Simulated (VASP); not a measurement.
Write the native input for VASP 6.6.1 that does the following.

```yaml
Task: relaxation of shape and atoms at fixed volume
Functional: PBE
Dispersion: D3(BJ)
Potentials_or_basis: VASP PAW PBE potentials, release 64 (N)
Cutoff: 600 eV
k_mesh: 9 × 9 × 4
Occupations: gaussian, width 0.02 eV
Spin: no spin polarisation
Dipole_correction: no
Further_INCAR_settings: ALGO = Normal; EDIFF = 1e-06; IBRION = 2; EDIFFG = -0.01; NSW = 50; ISIF = 4
```

The structure of N lies in POSCAR:

```
N
1.0
    3.6621898581      0.0000000000      0.0000000000
   -1.8310949291      3.1715494506      0.0000000000
    0.0000000000      0.0000000000      7.3567308056
N
4
Direct
    0.3333333333      0.6666666667      0.3240925778
    0.3333333333      0.6666666667      0.1759074222
    0.6666666667      0.3333333333      0.8240925778
    0.6666666667      0.3333333333      0.6759074222
```

One way to write it, as run:

INCAR

```
PREC = Accurate
ENCUT = 600
EDIFF = 1E-6
ISMEAR = 0
SIGMA = 0.02
LREAL = F
LASPH = T
NELM = 60
ALGO = Normal
ISIF = 4
LWAVE = F
LCHARG = F
GGA = PE
IVDW = 12
IBRION = 2
NSW = 50
EDIFFG = -0.01
```

KPOINTS

```
regular mesh
0
Gamma
  9 9 4
```

Potentials or basis: VASP PAW PBE potentials, release 64 (N).

Command:

```console
$ cat potpaw_PBE.64/N/POTCAR > POTCAR
$ mpirun -np 1 vasp_std > vasp.out
```

Results of the run:

```json
{
 "Pressure after relaxing": "0.1 GPa",
 "Band gap on the k mesh": "6.81 eV (least direct gap 6.92 eV)",
 "Dispersion energy per atom": "-0.059 eV"
}
```

Caveat: the standard files for N, O and F lose accuracy on very short bonds.

Wall time 6.2 min on 1 thread of Intel Xeon 8259CL (shared host), peak memory 0.24 GiB.
